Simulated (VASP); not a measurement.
# NaB (I4mm) in VASP: single point with PBE

Aim: the single point of NaB with PBE.

Program: VASP 6.6.1. These are calculated values, not measurements. Logs are shortened: lines on timing, memory, paths and dates and some standing lists are left out, and cuts for length are marked.

## 1. The cell of the first run

The typed cell holds 2 atoms: a = 3.796 Å, b = 3.796 Å, c = 3.796 Å, α = 60.00°, β = 60.00°, γ = 60.00°.

## 2. Single point, PBE

Input file INCAR:

```
ALGO = Normal ; EDIFF = 1E-6
ENCUT = 500 ; GGA = PE
GGA_COMPAT = False ; ISIF = 2
ISMEAR = -1 ; LASPH = True
LCHARG = False ; LREAL = False
LWAVE = False ; NBANDS = 12
NELM = 120 ; PREC = Accurate
SIGMA = 0.1
```

Input file KPOINTS:

```
k-points
0
Gamma
  5 5 5
```

Input file POSCAR:

```
NaB
1.0
    0.0000000000      2.6838690000      2.6838690000
    2.6838690000      0.0000000000      2.6838690000
    2.6838690000      2.6838690000      0.0000000000
Na B
1 1
Direct
   -0.0031723849      0.0031723849      0.0031723849
    0.4975833849      0.5024166151      0.5024166151
```

Potentials or basis: VASP PAW PBE potentials, release 64 (Na_pv, B).

The run is started by

```sh
cat potpaw_PBE.64/Na_pv/POTCAR potpaw_PBE.64/B/POTCAR > POTCAR
mpirun -np 1 vasp_std > vasp.out
```

OUTCAR:

```text
EDIFF = 1E-6
   ENCUT = 500
   GGA = PE
   ISIF = 2
   ISMEAR = -1
   LASPH = True
   LREAL = False
   NELM = 120
   PREC = Accurate

 ion  position               nearest neighbor table
   1  0.997  0.003  0.003-
   2  0.498  0.502  0.502-

  LATTYP: Found a face centered cubic cell.
 ALAT       =     5.3677380000

  Lattice vectors:

 A1 = (   0.0000000000,   2.6838690000,   2.6838690000)
 A2 = (   2.6838690000,   0.0000000000,   2.6838690000)
 A3 = (   2.6838690000,   2.6838690000,   0.0000000000)

Analysis of symmetry for initial positions (statically):
=====================================================================
 Subroutine PRICEL returns:
 Original cell was already a primitive cell.

 Routine SETGRP: Setting up the symmetry group for a
 face centered cubic supercell.

 Subroutine GETGRP returns: Found  8 space group operations
 (whereof  8 operations were pure point group operations)
 out of a pool of 48 trial point group operations.

The static configuration has the point symmetry C_4v.

Analysis of symmetry for dynamics (positions and initial velocities):
=====================================================================
 Subroutine PRICEL returns:
 Original cell was already a primitive cell.

 Routine SETGRP: Setting up the symmetry group for a
 face centered cubic supercell.

 Subroutine GETGRP returns: Found  8 space group operations
 (whereof  8 operations were pure point group operations)
 out of a pool of 48 trial point group operations.

The dynamic configuration has the point symmetry C_4v.

 Subroutine INISYM returns: Found  8 space group operations
 (whereof  8 operations are pure point group operations),
 and found     1 'primitive' translations

----------------------------------------------------------------------------------------

                                     Primitive cell

  volume of cell :      38.6646

  direct lattice vectors                    reciprocal lattice vectors
     0.000000000  2.683869000  2.683869000    -0.186298214  0.186298214  0.186298214
     2.683869000  0.000000000  2.683869000     0.186298214 -0.186298214  0.186298214
     2.683869000  2.683869000  0.000000000     0.186298214  0.186298214 -0.186298214

  length of vectors
     3.795563939  3.795563939  3.795563939     0.322677971  0.322677971  0.322677971

  position of ions in fractional coordinates (direct lattice)
     0.996827615  0.003172385  0.003172385
     0.497583385  0.502416615  0.502416615

  ion indices of the primitive-cell ions
   primitive index   ion index
                 1           1
                 2           2

----------------------------------------------------------------------------------------

 KPOINTS: k-points

Automatic generation of k-mesh.
 Grid dimensions read from file:
 generate k-points for:    5    5    5

 Generating k-lattice:

  Cartesian coordinates                     Fractional coordinates (reciprocal lattice)
    -0.037259643  0.037259643  0.037259643     0.200000000  0.000000000  0.000000000
     0.037259643 -0.037259643  0.037259643     0.000000000  0.200000000  0.000000000
     0.037259643  0.037259643 -0.037259643     0.000000000  0.000000000  0.200000000

  Length of vectors
     0.064535594  0.064535594  0.064535594

  Shift w.r.t. Gamma in fractional coordinates (k-lattice)
     0.000000000  0.000000000  0.000000000

 Subroutine IBZKPT returns following result:
 ===========================================

 Found     18 irreducible k-points:

 Following reciprocal coordinates:
            Coordinates               Weight
  0.000000  0.000000  0.000000      1.000000
  0.200000  0.000000  0.000000      8.000000
  0.400000  0.000000  0.000000      8.000000
  0.200000  0.200000  0.000000      4.000000
  0.000000  0.200000  0.200000      2.000000
  0.400000  0.200000  0.000000     16.000000
[... 10 lines left out ...]
  0.200000 -0.400000  0.400000      8.000000
  0.400000  0.200000 -0.400000      8.000000
   k-points           NKPTS =     18   k-points in BZ     NKDIM =     18   number of bands    NBANDS=     12
   number of dos      NEDOS =    301   number of ions     NIONS =      2
   total plane-waves  NPLWV =  21952
   dimension x,y,z NGX =    28 NGY =   28 NGZ =   28
   dimension x,y,z NGXF=    56 NGYF=   56 NGZF=   56
   ions per type =               1   1
   NGX,Y,Z   is equivalent  to a cutoff of  12.26, 12.26, 12.26 a.u.
   NGXF,Y,Z  is equivalent  to a cutoff of  24.53, 24.53, 24.53 a.u.
 SYSTEM =  unknown system
   PREC   = accura    normal or accurate (medium, high low for compatibility)
   ISTART =      0    job   : 0-new  1-cont  2-samecut
   ICHARG =      2    charge: 1-file 2-atom 10-const
   ISPIN  =      1    spin polarized calculation?
   LNONCOLLINEAR =      F non collinear calculations
   LSORBIT =      F    spin-orbit coupling
   LASPH  =      T    aspherical Exc in radial PAW
   ENCUT  =  500.0 eV  36.75 Ry    6.06 a.u.   6.92  6.92  6.92*2*pi/ulx,y,z
   NELM   =    120;   NELMIN=  2; NELMDL= -5     # of ELM steps
   EDIFF  = 0.1E-05   stopping-criterion for ELM
   LREAL  =      F    real-space projection
   EDIFFG = 0.1E-04   stopping-criterion for IOM
   NSW    =      0    number of steps for IOM
   IBRION =     -1    ionic relax: 0-MD 1-quasi-New 2-CG
   NFREE  =      0    steps in history (QN), initial steepest desc. (CG)
   ISIF   =      2    stress and relaxation
   ISYM   =      2    0-nonsym 1-usesym 2-fastsym
   POTIM  = 0.5000    time-step for ionic-motion
   TEBEG  =    0.0;   TEEND  =   0.0 temperature during run
   PSTRESS=    0.0 pullay stress
   NELECT =      10.0000    total number of electrons
   NUPDOWN=      -1.0000    fix difference up-down
   EMIN   =  10.00;   EMAX   =-10.00  energy-range for DOS
   EFERMI =   0.00;   METHOD = LEGACY
   ISMEAR =    -1;   SIGMA  =   0.10  broadening in eV -4-tet -1-fermi 0-gaus
   EFERMI_NEDOS =   21; number of points for ismear=-14 and -15
   IALGO  =     38    algorithm
   IMIX   =      4    mixing-type and parameters
     AMIX     =   0.40;   BMIX     =  1.00
     AMIX_MAG =   1.60;   BMIX_MAG =  1.00
  volume/ion in A,a.u.               =      19.33       130.46
  Fermi-wavevector in a.u.,A,eV,Ry     =   1.043046  1.971071 14.802394  1.087945
  Thomas-Fermi vector in A             =   2.177738
   LORBIT       =      0    0 simple, 1 ext, 2 COOP (PROOUT), +10 PAW based schemes
   GGA     = PE    functional components
   LHFCALC =     F    Hartree Fock is set to
   AEXX    =    0.0000 exact exchange contribution
   IVDW    =     0    specifies the selected vdW correction
   LEPSILON=     F    determine dielectric tensor
   LRPA    =     F    only Hartree local field effects (RPA)
 non-spin polarized calculation
  energy-cutoff  :      500.00
  volume of cell :       38.66
 maximum number of plane-waves:       990
   NGX = 13   NGY = 13   NGZ = 13

 number of electron      10.0000000 magnetization

 number of electron       9.9999997 magnetization

 Free energy of the ion-electron system (eV)
  ---------------------------------------------------
  ext. energy  EPLUGINS =         0.00000000
  ---------------------------------------------------
  free energy    TOTEN  =        -4.30700912 eV

  energy without entropy =       -4.25345669  energy(sigma->0) =       -4.28023291

 E-fermi :   0.7440     XC(G=0):  -8.3166

 val. band max:        0.7371682210   @ k =  -0.4000   0.4000   0.2000
 cond. band min:       1.2986319777   @ k =  -0.4000   0.2000   0.0000
 fundamental gap:      0.5614637567
 Fermi energy:         0.7440448913

 k-point     1 :       0.0000    0.0000    0.0000
  band No.  band energies     occupation
      1     -22.2819      2.00000
      2     -22.2819      2.00000
      3     -22.2819      2.00000
      4      -6.3978      2.00000
      5       3.1434      0.00000
      6       3.1434      0.00000
      7       3.1434      0.00000
      8       8.1877      0.00000
      9      10.9972      0.00000
     10      10.9973      0.00000
     11      10.9973      0.00000
     12      13.2421      0.00000

 k-point     2 :       0.2000    0.0000    0.0000
  band No.  band energies     occupation
      1     -22.2963      2.00000
      2     -22.2834      2.00000
      3     -22.2834      2.00000
      4      -5.9275      2.00000
      5       1.6232      0.00030
      6       2.9099      0.00000
      7       2.9099      0.00000
      8       8.5761      0.00000
      9      10.1412      0.00000
     10      11.5128      0.00000
     11      11.5128      0.00000
     12      13.7594      0.00000

 k-point     3 :       0.4000    0.0000    0.0000
  band No.  band energies     occupation
      1     -22.3194      2.00000
      2     -22.2858      2.00000
      3     -22.2858      2.00000
      4      -4.8043      2.00000
      5      -0.6888      2.00000
      6       2.5826      0.00000
      7       2.5826      0.00000
      8       7.8929      0.00000
      9      11.2227      0.00000
     10      11.2227      0.00000
     11      11.6658      0.00000
     12      14.2599      0.00000
[... 196 lines left out ...]
 k-point    17 :       0.2000   -0.4000    0.4000
  band No.  band energies     occupation
      1     -22.3117      2.00000
      2     -22.3022      2.00000
      3     -22.2933      2.00000
      4      -4.1322      2.00000
      5      -0.0970      1.99955
      6       0.7372      1.03440
      7       1.6794      0.00017
      8       9.1451      0.00000
      9       9.3384      0.00000
     10      10.3475      0.00000
     11      12.8401      0.00000
     12      15.1129      0.00000

 k-point    18 :       0.4000    0.2000   -0.4000
  band No.  band energies     occupation
      1     -22.3117      2.00000
      2     -22.3022      2.00000
      3     -22.2933      2.00000
      4      -4.1322      2.00000
      5      -0.0970      1.99955
      6       0.7372      1.03442
      7       1.6794      0.00017
      8       9.1451      0.00000
      9       9.3384      0.00000
     10      10.3475      0.00000
     11      12.8402      0.00000
     12      15.1129      0.00000

------------------------ aborting loop because EDIFF is reached ----------------------------------------

  FORCE on cell =-STRESS in cart. coord.  units (eV):
  Direction    XX          YY          ZZ          XY          YZ          ZX
  --------------------------------------------------------------------------------------
  -------------------------------------------------------------------------------------
  Total        0.1089624      0.1087884      0.1087884      0.0000000      0.0000000      0.0000000
  in kB        4.5151630      4.5079497      4.5079497      0.0000000      0.0000000      0.0000000
  external PRESSURE =       4.5103541 kB  Pullay stress =       0.0000000 kB

 VOLUME and BASIS-vectors are now :
 -----------------------------------------------------------------------------
  energy-cutoff  :      500.00
  volume of cell :       38.66
      direct lattice vectors                 reciprocal lattice vectors
     0.000000000  2.683869000  2.683869000    -0.186298214  0.186298214  0.186298214
     2.683869000  0.000000000  2.683869000     0.186298214 -0.186298214  0.186298214
     2.683869000  2.683869000  0.000000000     0.186298214  0.186298214 -0.186298214

 POSITION                                       TOTAL-FORCE (eV/Angst)
 -----------------------------------------------------------------------------------
      0.01703      2.68387      2.68387        -0.009129      0.000000      0.000000
      2.69684      2.68387      2.68387         0.009129      0.000000      0.000000
 -----------------------------------------------------------------------------------
    total drift:                                0.000424      0.000000      0.000000

  FREE ENERGIE OF THE ION-ELECTRON SYSTEM (eV)
  ---------------------------------------------------
  free  energy   TOTEN  =        -4.3070091223 eV

  energy  without entropy=       -4.2534566904  energy(sigma->0) =       -4.28023291
```

It took 7.4 s on 1 thread of Intel Xeon 8481C, shared host; peak memory 0.15 GiB.

What came out:

- Free energy: -4.3070 eV
- Pressure: 0.5 GPa
- Largest force: 0.009 eV/Å
- Band gap on the k mesh: zero (bands 5 and 6 overlap by 2.41 eV)

Forces on the atoms (eV/Å):
```
Na  -0.009  0.000  0.000
B    0.009  0.000  0.000
```

Caveat: the k points lie up to 0.41 Å⁻¹ apart, too coarse for converged energies and pressures of a metal.

The gap in the log of VASP goes by the Fermi energy; the results here count the filled bands.